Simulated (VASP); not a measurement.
The system is Ge2Sb2Te5.

```
Te Ge Sb
1.0
     4.22000    0.00000    0.00000
    -2.11000    3.65463    0.00000
     0.00000    0.00000   17.20000
Te Ge Sb
5 2 2
Cartesian
  0.0000 0.0000 0.0000
  2.1100 1.2182 3.6125
  0.0000 2.4364 7.2250
  2.1100 1.2182 9.9750
  0.0000 2.4364 13.5875
  0.0000 2.4364 1.8063
  2.1100 1.2182 15.3937
  0.0000 0.0000 5.4188
  0.0000 0.0000 11.7812
```

| Property | Result |
| --- | --- |
| Program | VASP 6.6.1 |
| Task | relaxation of cell and atoms |
| Functional | PBEsol |
| Potentials or basis | VASP PAW PBE potentials, release 64 (Te, Ge_d, Sb) |
| Cutoff | 600 eV |
| k mesh | 10 × 10 × 2 |
| Occupations | gaussian, width 0.03 eV |
| Spin | no spin polarisation |

At the start: pressure -0.7 GPa; volume 29.47 Å³/atom.

Problem. How do energy, volume and symmetry change on relaxing?

Solution. Over 33 steps the energy falls by 29.9 meV/atom and the volume is 28.96 Å³/atom (-1.8 %); space group P-3m1 (No. 164, to 0.1 Å) before and after.

Step by step:
| step | energy change (eV) | largest force (eV/Å) | pressure (GPa) | volume (Å³) |
| --- | --- | --- | --- | --- |
| 1 | 0.0000 | 1.0295 | -0.72 | 265.27 |
| 2 | -0.1701 | 0.6405 | 0.45 | 260.19 |
| 3 | -0.1870 | 0.4621 | 1.04 | 257.94 |
| 4 | -0.2324 | 0.2165 | -0.33 | 263.79 |
| 5 | -0.2325 | 0.2080 | -0.45 | 264.13 |
| 6 | -0.2508 | 0.1487 | -0.25 | 262.40 |
| 7 | -0.2638 | 0.1281 | 0.14 | 259.20 |
| 8 | -0.2662 | 0.0682 | -0.11 | 260.20 |
| 9 | -0.2662 | 0.0703 | -0.12 | 260.23 |
| 10 | -0.2672 | 0.0356 | 0.13 | 259.45 |
| 11 | -0.2672 | 0.0398 | 0.05 | 259.55 |
| 12 | -0.2672 | 0.0384 | 0.05 | 259.53 |
| 13 | -0.2675 | 0.0297 | -0.02 | 259.87 |
| 14 | -0.2676 | 0.0267 | -0.04 | 260.00 |
| 15 | -0.2676 | 0.0251 | -0.06 | 260.26 |
| 16 | -0.2678 | 0.0325 | -0.02 | 260.21 |
| 17 | -0.2681 | 0.0516 | 0.06 | 260.05 |
| 18 | -0.2682 | 0.0479 | 0.03 | 260.13 |
| 19 | -0.2686 | 0.0371 | -0.01 | 260.37 |
| 20 | -0.2689 | 0.0171 | -0.09 | 260.86 |
| 21 | -0.2690 | 0.0117 | 0.04 | 260.59 |
| 22 | -0.2690 | 0.0114 | 0.00 | 260.65 |
| 23 | -0.2690 | 0.0114 | 0.00 | 260.63 |
| 24 | -0.2690 | 0.0118 | 0.01 | 260.61 |
| 25 | -0.2690 | 0.0094 | 0.00 | 260.65 |
| 26 | -0.2690 | 0.0075 | -0.03 | 260.70 |
| 27 | -0.2691 | 0.0081 | 0.01 | 260.63 |
| 28 | -0.2691 | 0.0086 | 0.00 | 260.63 |
| 29 | -0.2691 | 0.0086 | 0.00 | 260.62 |
| 30 | -0.2691 | 0.0091 | -0.01 | 260.61 |
| 31 | -0.2691 | 0.0085 | 0.00 | 260.59 |
| 32 | -0.2691 | 0.0069 | 0.01 | 260.60 |
| 33 | -0.2691 | 0.0034 | -0.01 | 260.63 |

Final structure:
```
Te Ge Sb
1.0
     4.22600    0.00000    0.00000
    -2.11300    3.65982    0.00000
     0.00000    0.00000   16.85108
Te Ge Sb
5 2 2
Direct
  0.00000 0.00000 0.00000
  0.66667 0.33333 0.19870
  0.33333 0.66667 0.41967
  0.66667 0.33333 0.58033
  0.33333 0.66667 0.80130
  0.33333 0.66667 0.10044
  0.66667 0.33333 0.89956
  0.00000 0.00000 0.31723
  0.00000 0.00000 0.68277
```

Caveat: the PAW data sets were made with another functional, which shifts forces and pressure a little.

Cost: the PBEsol cell relaxation behind this (9 atoms in its input) needed 2.5 h (wall time) on one MPI rank of virtual AMD Turin. Command: `mpirun -np 1 vasp_std > vasp.out`. The host was shared, so the time is rough.
